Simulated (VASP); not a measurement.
Ga5As2P3:

```xyz
10
Lattice="-0.0204 -3.8380 -0.0667 3.9843 0.0204 -0.0471 -2.1489 2.1450 13.5250" Properties=species:S:1:pos:R:3 pbc="T T T"
Ga    1.9732   -1.7234   10.5910
Ga   -0.0319    0.1939    8.0408
Ga    1.9508   -1.7419    5.4308
Ga    0.0409    0.1730    2.7442
Ga    1.8153   -1.9919   -0.0276
P     1.9846   -0.0471    6.6491
P    -0.0711   -1.7538    4.1057
P    -0.2906   -1.7847    9.1193
As    1.9372    0.0860    1.5116
As    1.8422    0.1190   12.1334
```

```yaml
Program: VASP 6.6.1
Task: relaxation of cell and atoms
Functional: PBE
Potentials_or_basis: VASP PAW PBE potentials, release 64 (Ga_d, P, As)
Cutoff: 600 eV
k_mesh: 4 × 4 × 4
Occupations: gaussian, width 0.1 eV
Spin: no spin polarisation
```

At the start: pressure 7.7 GPa; volume 20.59 Å³/atom.

How do energy, volume and symmetry change on relaxing?

Over 28 steps the energy falls by 191.5 meV/atom and the volume is 22.00 Å³/atom (+6.9 %); space group P1 (No. 1, to 0.1 Å) before, I-4m2 (No. 119, to 0.1 Å).

The path:
```
step  energy change (eV)  largest force (eV/Å)  pressure (GPa)  volume (Å³)
   1              0.0000                4.2717            7.71       205.86
   2             -1.3519                1.1318           -3.93       236.69
   3             -1.5204                1.4635           -1.72       227.12
   4             -1.7881                0.8608           -0.57       222.05
   5             -1.8277                0.5226            0.23       219.37
   6             -1.8728                0.2001            0.19       219.45
   7             -1.8736                0.2409            0.19       219.46
   8             -1.8851                0.1598           -0.09       220.36
   9             -1.8880                0.2410           -0.31       221.08
  10             -1.8971                0.1779           -0.08       220.37
  11             -1.9027                0.1900            0.22       219.45
  12             -1.9030                0.2050            0.31       219.20
  13             -1.9100                0.1028            0.02       220.02
  14             -1.9109                0.0833           -0.10       220.37
  15             -1.9124                0.0513            0.06       219.98
  16             -1.9124                0.0538            0.06       219.93
  17             -1.9132                0.0422           -0.02       220.13
  18             -1.9135                0.0489           -0.06       220.27
  19             -1.9134                0.0739           -0.15       220.56
  20             -1.9136                0.0573           -0.08       220.39
  21             -1.9141                0.0426           -0.02       220.30
  22             -1.9145                0.0374           -0.01       220.23
  23             -1.9149                0.0401            0.03       220.08
  24             -1.9146                0.0578            0.14       219.80
  25             -1.9149                0.0434            0.00       220.01
  26             -1.9149                0.0496            0.08       219.91
  27             -1.9150                0.0451            0.01       219.98
  28             -1.9152                0.0182            0.05       219.97
```

Final structure:
```
CELL_PARAMETERS angstrom
0.00050 -3.98370 0.00140
3.98269 -0.00061 0.00036
-1.99335 1.99464 13.86353
ATOMIC_POSITIONS crystal
Ga 0.89691 0.89545 0.79066
Ga 0.29953 0.29893 0.59668
Ga 0.69960 0.70314 0.40319
Ga 0.10413 0.10452 0.20935
Ga 0.49995 0.49802 0.00019
P 0.24845 0.75078 0.49999
P 0.65230 0.15442 0.30617
P 0.84800 0.34676 0.69360
As 0.05193 0.55198 0.10469
As 0.44921 0.94600 0.89548
```

Time and hardware: the PBE cell relaxation behind this (10 atoms in its input) took 73 min of wall time on 4 MPI ranks of virtual AMD Turin. Command: `mpirun -np 4 vasp_std > vasp.out`. The host was shared with other jobs, which can slow a run.
